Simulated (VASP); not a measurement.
The system is DyBe.

```xyz
2
Lattice="2.9274 0.0000 0.0000 0.0000 2.9274 0.0000 0.0000 0.0000 4.1398" Properties=species:S:1:pos:R:3 pbc="T T T"
Dy    0.0000    0.0000    0.0000
Be    1.4637    1.4637    2.0699
```

The cell was generated, and may not be a known phase.

```yaml
Program: VASP 6.6.1
Task: relaxation of cell and atoms
Functional: PBE
Potentials_or_basis: VASP PAW PBE potentials, release 64 (Dy, Be)
Cutoff: 600 eV
k_mesh: 7 × 7 × 5
Occupations: gaussian, width 0.2 eV
Spin: no spin polarisation
```

At the start: pressure -0.5 GPa; volume 17.74 Å³/atom.

Task: How do energy, volume and symmetry change on relaxing?

Result: Over 9 steps the energy falls by 94.3 meV/atom and the volume is 19.29 Å³/atom (+8.7 %); space group P4/mmm (No. 123, to 0.1 Å) before, Pm-3m (No. 221, to 0.1 Å).

The path:
| step | energy change (eV) | largest force (eV/Å) | pressure (GPa) | volume (Å³) |
| --- | --- | --- | --- | --- |
| 1 | 0.0000 | 0.0000 | -0.49 | 35.48 |
| 2 | -0.0140 | 0.0000 | 0.96 | 35.19 |
| 3 | -0.0298 | 0.0000 | 3.30 | 34.46 |
| 4 | -0.0380 | 0.0000 | 3.20 | 34.66 |
| 5 | -0.0638 | 0.0000 | 3.13 | 35.25 |
| 6 | -0.1204 | 0.0000 | 2.45 | 36.36 |
| 7 | -0.1883 | 0.0000 | 0.68 | 38.25 |
| 8 | -0.1878 | 0.0000 | 0.90 | 38.64 |
| 9 | -0.1885 | 0.0000 | 0.13 | 38.58 |

Final structure:
```yaml
crystal:
  lattice:
    - [3.40945, 0.00000, 0.00000]
    - [0.00000, 3.40945, 0.00000]
    - [0.00000, 0.00000, 3.31877]
  atoms:
    - { symbol: Dy, position: [0.00000, 0.00000, 0.00000] }
    - { symbol: Be, position: [0.50000, 0.50000, 0.50000] }
```

Caveat: a cell axis changed by over 15 % at a fixed basis, so the end point is rough; semilocal functionals describe open f shells poorly, which spoils levels, moments and volumes.

The PBE cell relaxation behind this (2 atoms in its input) took 8.2 min (wall time) on one MPI rank of Intel Xeon 8481C. Command: `mpirun -np 1 vasp_std > vasp.out`. The host was shared with other jobs, which can slow a run.
